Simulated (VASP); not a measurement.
# Sn (Fd-3m) in VASP: further runs, part 2 of 2

VASP 6.6.1.

### Step 3. Single point, PBEsol

This run uses another cell than the first one, of 34.98 Å³/atom.

Input file INCAR:

```
SYSTEM = Sn
PREC     = Accurate       ! precision mode
ENCUT    = 520            ! plane-wave cutoff, eV
EDIFF    = 1E-6           ! SCF threshold, eV
ISMEAR   = 0              ! smearing method
SIGMA    = 0.1            ! smearing width, eV
LREAL    = .FALSE.        ! projectors in reciprocal space
LASPH    = .TRUE.         ! aspherical terms in the spheres
NELM     = 80             ! most SCF steps
ALGO     = Normal         ! electronic algorithm
ISIF     = 2              ! what is computed and relaxed
LWAVE    = .FALSE.        ! write WAVECAR
LCHARG   = .FALSE.        ! write CHGCAR
GGA      = PS             ! functional
NBANDS   = 21             ! bands
```

Input file KPOINTS:

```
Automatic mesh
0
G
  12 12 12
  0 0 0
```

Input file POSCAR:

```
Sn
1.0
    0.0000000000      3.2703665566      3.2703665566
    3.2703665566      0.0000000000      3.2703665566
    3.2703665566      3.2703665566      0.0000000000
Sn
2
Direct
    0.5000000000      0.5000000000      0.5000000000
    0.7500000000      0.7500000000      0.7500000000
```

Potentials or basis: VASP PAW PBE potentials, release 64 (Sn_d).

Started as:

```console
cat potpaw_PBE.64/Sn_d/POTCAR > POTCAR
mpirun -np 1 vasp_std > vasp.out
```

OUTCAR:

```text
SYSTEM = Sn
   PREC = Accurate
   ENCUT = 520
   EDIFF = 1E-6
   ISMEAR = 0
   LREAL = .FALSE.
   LASPH = .TRUE.
   NELM = 80
   ISIF = 2
   GGA = PS

 ion  position               nearest neighbor table
   1  0.500  0.500  0.500-   2 2.83   2 2.83   2 2.83   2 2.83
   2  0.750  0.750  0.750-   1 2.83   1 2.83   1 2.83   1 2.83

  LATTYP: Found a face centered cubic cell.
 ALAT       =     6.5407331132

  Lattice vectors:

 A1 = (   0.0000000000,   3.2703665566,   3.2703665566)
 A2 = (   3.2703665566,   0.0000000000,   3.2703665566)
 A3 = (   3.2703665566,   3.2703665566,   0.0000000000)

Analysis of symmetry for initial positions (statically):
=====================================================================
 Subroutine PRICEL returns:
 Original cell was already a primitive cell.

 Routine SETGRP: Setting up the symmetry group for a
 face centered cubic supercell.

 Subroutine GETGRP returns: Found 48 space group operations
 (whereof 24 operations were pure point group operations)
 out of a pool of 48 trial point group operations.

The static configuration has the point symmetry T_d .
 The point group associated with its full space group is O_h .
[... 158 lines left out ...]
  free energy    TOTEN  =        -8.46573300 eV

  energy without entropy =       -8.46449093  energy(sigma->0) =       -8.46511196

 E-fermi :   5.2239     XC(G=0):  -8.9637

 val. band max:        5.1918061961   @ k =   0.0833   0.0000   0.0000
 cond. band min:       5.3073568011   @ k =   0.3333   0.0000   0.0000
 fundamental gap:      0.1155506051
 Fermi energy:         5.2239058198

 k-point     1 :       0.0000    0.0000    0.0000
  band No.  band energies     occupation
      1     -16.3122      2.00000
      2     -16.3122      2.00000
      3     -16.3122      2.00000
      4     -16.2549      2.00000
      5     -16.2549      2.00000
      6     -15.9622      2.00000
[... 565 lines left out ...]
     20      13.0018      0.00000
     21      13.1515      0.00000

 [... further k-points ...]

------------------------ aborting loop because EDIFF is reached ----------------------------------------

  FORCE on cell =-STRESS in cart. coord.  units (eV):
  Direction    XX          YY          ZZ          XY          YZ          ZX
  --------------------------------------------------------------------------------------
  -------------------------------------------------------------------------------------
  Total       -0.0327344     -0.0327344     -0.0327344      0.0000000      0.0000000      0.0000000
  in kB       -0.7497142     -0.7497142     -0.7497142      0.0000000      0.0000000      0.0000000
  external PRESSURE =      -0.7497142 kB  Pullay stress =       0.0000000 kB

 VOLUME and BASIS-vectors are now :
 -----------------------------------------------------------------------------
  energy-cutoff  :      520.00
  volume of cell :       69.96
      direct lattice vectors                 reciprocal lattice vectors
     0.000000000  3.270366557  3.270366557    -0.152888061  0.152888061  0.152888061
     3.270366557  0.000000000  3.270366557     0.152888061 -0.152888061  0.152888061
     3.270366557  3.270366557  0.000000000     0.152888061  0.152888061 -0.152888061

 POSITION                                       TOTAL-FORCE (eV/Angst)
 -----------------------------------------------------------------------------------
      3.27037      3.27037      3.27037         0.000000      0.000000      0.000000
      4.90555      4.90555      4.90555        -0.000000     -0.000000     -0.000000
 -----------------------------------------------------------------------------------
    total drift:                                0.000000      0.000000      0.000000

  FREE ENERGIE OF THE ION-ELECTRON SYSTEM (eV)
  ---------------------------------------------------
  free  energy   TOTEN  =        -8.4657329972 eV

  energy  without entropy=       -8.4644909250  energy(sigma->0) =       -8.46511196
```

OSZICAR:

```text
N       E                     dE             d eps       ncg     rms          rms(c)
DAV:   1     0.228410994696E+03    0.22841E+03   -0.14809E+04  3064   0.191E+03
DAV:   2     0.164337503695E+02   -0.21198E+03   -0.20778E+03  3049   0.445E+02
DAV:   3    -0.775770160969E+01   -0.24191E+02   -0.24054E+02  3514   0.140E+02
DAV:   4    -0.853748639708E+01   -0.77978E+00   -0.77933E+00  3434   0.284E+01
DAV:   5    -0.856427715344E+01   -0.26791E-01   -0.26790E-01  4431   0.513E+00    0.316E+00
DAV:   6    -0.849682525602E+01    0.67452E-01   -0.41101E-02  4110   0.265E+00    0.179E+00
DAV:   7    -0.846454058819E+01    0.32285E-01   -0.50743E-02  3612   0.247E+00    0.164E-01
DAV:   8    -0.846545222990E+01   -0.91164E-03   -0.68952E-03  3379   0.963E-01    0.535E-02
DAV:   9    -0.846572687748E+01   -0.27465E-03   -0.38603E-04  3698   0.142E-01    0.101E-02
DAV:  10    -0.846573140070E+01   -0.45232E-05   -0.14376E-05  3817   0.325E-02    0.554E-03
DAV:  11    -0.846573308415E+01   -0.16834E-05   -0.30381E-06  2713   0.103E-02    0.547E-04
DAV:  12    -0.846573299720E+01    0.86947E-07   -0.15920E-07  2222   0.554E-03
   1 F= -.84657330E+01 E0= -.84651120E+01  d E =-.124207E-02
```

Run time: 31 s. Hardware: 1 thread of Intel Xeon 6975P-C (Granite Rapids), shared host; peak memory 0.25 GiB.

What came out:

```
Free energy            : -8.4657 eV
Pressure               : -0.1 GPa
Band gap on the k mesh : zero (bands 14 and 15 overlap by 0.19 eV)
```

Caveat: the PAW data sets were made with another functional, which shifts forces and pressure a little; spin-orbit coupling is left out, which moves the levels of the heavy elements.

### Step 4. Single point, PBEsol

This run uses another cell than the first one, of 34.98 Å³/atom.

Input file INCAR:

```
  ALGO = Fast
  EDIFF = 1E-6
  ENCUT = 520
  GGA = PS
  ISIF = 2
  ISMEAR = 0
  LASPH = T
  LCHARG = T
  LELF = T
  LREAL = F
  LVHAR = T
  LWAVE = F
  NBANDS = 21
  NELM = 80
  PREC = Accurate
  SIGMA = 0.1
```

Input file KPOINTS:

```
k-points
0
Gamma
  12 12 12
```

POSCAR is that of step 3.

Started as:

```console
cat potpaw_PBE.64/Sn_d/POTCAR > POTCAR
mpirun -np 1 vasp_std > vasp.out
```

Run time: 38 s. Hardware: 1 thread of Intel Xeon 6975P-C (Granite Rapids), shared host; peak memory 0.25 GiB.

The run converged. Its results:

```yaml
Free_energy: -8.4657 eV
Pressure: -0.1 GPa
Band_gap_on_the_k_mesh: zero (bands 14 and 15 overlap by 0.19 eV)
```

Levels at points of the mesh, in eV from the Fermi level:
```
           k point  band 12  band 13  band 14  band 15  band 16  band 17
(0.00, 0.00, 0.00)    -0.84     0.10     0.10     0.10     2.17     2.17
(0.50, 0.00, 0.00)    -6.22    -1.07    -1.07    -0.09     3.22     3.22
(0.50, 0.50, 0.00)    -7.44    -2.38    -2.38     0.80     0.80     7.58
```

Caveat: the PAW data sets were made with another functional, which shifts forces and pressure a little; spin-orbit coupling is left out, which moves the levels of the heavy elements.

### Step 5. Relaxation of cell and atoms, PBEsol

This run uses another cell than the first one, of 34.98 Å³/atom.

Input file INCAR:

```
SYSTEM = Sn
PREC = Accurate
ENCUT = 600
EDIFF = 1E-6
ISMEAR = 0
SIGMA = 0.1
LREAL = .FALSE.
LASPH = .TRUE.
NELM = 60
ALGO = Fast
ISIF = 3
LWAVE = .FALSE.
LCHARG = .FALSE.
GGA = PS
IBRION = 2
NSW = 80
EDIFFG = -0.01
```

Input file KPOINTS:

```
regular mesh
0
G
  12 12 12
  0 0 0
```

POSCAR is that of step 4.

Started as:

```console
cat potpaw_PBE.64/Sn_d/POTCAR > POTCAR
mpirun -np 1 vasp_std > vasp.out
```

Wall time 1.8 min (1 thread of Intel Xeon 6975P-C (Granite Rapids), shared host); peak memory 0.3 GiB.

Results (log left out):

| Quantity | Value |
| --- | --- |
| Free energy | -8.4663 eV |
| Relaxed volume | 34.93 Å³/atom |
| Relaxed cell | a = 4.623 Å, b = 4.623 Å, c = 4.623 Å, α = 60.00°, β = 60.00°, γ = 60.00° |
| Space group after relaxing (to 0.1 Å) | Fd-3m (No. 227) |
| Energy gained by relaxing | 0.0 meV/atom |
| Ionic steps | 4 |
| Pressure after relaxing | 0.0 GPa |
| Band gap on the k mesh | zero (bands 14 and 15 overlap by 0.19 eV) |

Final structure:
```
Sn
1.0
     0.00000    3.26875    3.26875
     3.26875    0.00000    3.26875
     3.26875    3.26875    0.00000
Sn
2
Cartesian
  3.2687 3.2687 3.2687
  4.9031 4.9031 4.9031
```

Levels at points of the mesh, in eV from the Fermi level:
```csv
k point,band 10,band 11,band 12,band 13,band 14,band 15,band 16,band 17,band 18
"(0.00, 0.00, 0.00)",-21.18,-10.47,-0.83,0.10,0.10,0.10,2.16,2.16,2.16
"(0.50, 0.00, 0.00)",-21.14,-8.88,-6.22,-1.07,-1.07,-0.09,3.22,3.22,5.56
"(0.50, 0.50, 0.00)",-21.12,-7.44,-7.44,-2.38,-2.38,0.80,0.80,7.59,7.59
```

Caveat: the PAW data sets were made with another functional, which shifts forces and pressure a little; spin-orbit coupling is left out, which moves the levels of the heavy elements.

### Step 6. Relaxation of cell and atoms, PBEsol

Input file INCAR:

```
SYSTEM = Sn
PREC = Accurate
ENCUT = 600
EDIFF = 1E-6
ISMEAR = 0
SIGMA = 0.1
LREAL = .False.
LASPH = .True.
NELM = 80
ALGO = Normal
ISIF = 3
LWAVE = .False.
LCHARG = .False.
GGA = PS
IBRION = 2
NSW = 80
EDIFFG = -0.01
```

Input file KPOINTS:

```
Automatic mesh
0
Gamma
  12 12 12
  0 0 0
```

Input file POSCAR:

```
Sn
1.0
    0.0000000000      3.1311609358      3.1311609358
    3.1311609358      0.0000000000      3.1311609358
    3.1311609358      3.1311609358      0.0000000000
Sn
2
Direct
    0.5000000000      0.5000000000      0.5000000000
    0.7500000000      0.7500000000      0.7500000000
```

Potentials or basis: VASP PAW PBE potentials, release 64 (Sn_d).

Started as:

```console
cat potpaw_PBE.64/Sn_d/POTCAR > POTCAR
mpirun -np 1 vasp_std > vasp.out
```

Wall time 72 s (1 thread of Intel Xeon 6975P-C (Granite Rapids), shared host); peak memory 0.26 GiB.

The run converged. Its results:

```
Free energy                           : -8.4645 eV
Relaxed volume                        : 34.91 Å³/atom
Relaxed cell                          : a = 4.622 Å, b = 4.622 Å, c = 4.622 Å, α = 60.00°, β = 60.00°, γ = 60.00°
Space group after relaxing (to 0.1 Å) : Fd-3m (No. 227)
Energy gained by relaxing             : 85.7 meV/atom
Ionic steps                           : 3
Pressure after relaxing               : 0.0 GPa
Band gap on the k mesh                : zero (bands 14 and 15 overlap by 0.19 eV)
```

Step by step:
| step | energy change (eV) | largest force (eV/Å) | pressure (GPa) | volume (Å³) |
| --- | --- | --- | --- | --- |
| 1 | 0.0000 | 0.0000 | 7.36 | 61.40 |
| 2 | -0.1313 | 0.0000 | -2.42 | 74.80 |
| 3 | -0.1714 | 0.0000 | 0.00 | 69.82 |

Final structure:
```xyz
2
Lattice="0.0000 3.2683 3.2683 3.2683 0.0000 3.2683 3.2683 3.2683 0.0000" Properties=species:S:1:pos:R:3 pbc="T T T"
Sn    3.2683    3.2683    3.2683
Sn    4.9024    4.9024    4.9024
```

Levels at points of the mesh, in eV from the Fermi level:
| k point | band 12 | band 13 | band 14 | band 15 | band 16 | band 17 |
| --- | --- | --- | --- | --- | --- | --- |
| (0.00, 0.00, 0.00) | -0.83 | 0.10 | 0.10 | 0.10 | 2.16 | 2.16 |
| (0.50, 0.00, 0.00) | -6.22 | -1.07 | -1.07 | -0.09 | 3.22 | 3.22 |
| (0.50, 0.50, 0.00) | -7.44 | -2.38 | -2.38 | 0.80 | 0.80 | 7.59 |

Caveat: the PAW data sets were made with another functional, which shifts forces and pressure a little; spin-orbit coupling is left out, which moves the levels of the heavy elements.

### Step 7. The runs side by side

| task | cell | k mesh | cutoff (eV) | gap on the mesh (eV) | pressure (GPa) | relaxed volume (Å³/atom) |
| --- | --- | --- | --- | --- | --- | --- |
| single point | a = 4.428 Å, angles 60.0°, 2 atoms | 6 × 6 × 6 | 520 | none | 7.4 | - |
| single point | a = 4.625 Å, angles 60.0°, 2 atoms | 12 × 12 × 12 | 520 | none | -0.1 | - |
| relaxation of cell and atoms | relaxed from a = 4.625 Å, angles 60.0°, 2 atoms | 12 × 12 × 12 | 600 | none | 0.0 | 34.93 |
| relaxation of cell and atoms | relaxed from a = 4.428 Å, angles 60.0°, 2 atoms | 12 × 12 × 12 | 600 | none | 0.0 | 34.91 |

Alike in all rows: level PBEsol; potentials or basis VASP PAW PBE potentials, release 64 (Sn_d); no spin polarisation; smearing gaussian 0.1 eV.

Caveats: the PAW data sets were made with another functional, which shifts forces and pressure a little; spin-orbit coupling is left out, which moves the levels of the heavy elements; the cell stands under pressure (at least some runs).

Absolute energies hang on the potentials; compare differences alone.

The gap in the log of VASP goes by the Fermi energy; the results here count the filled bands.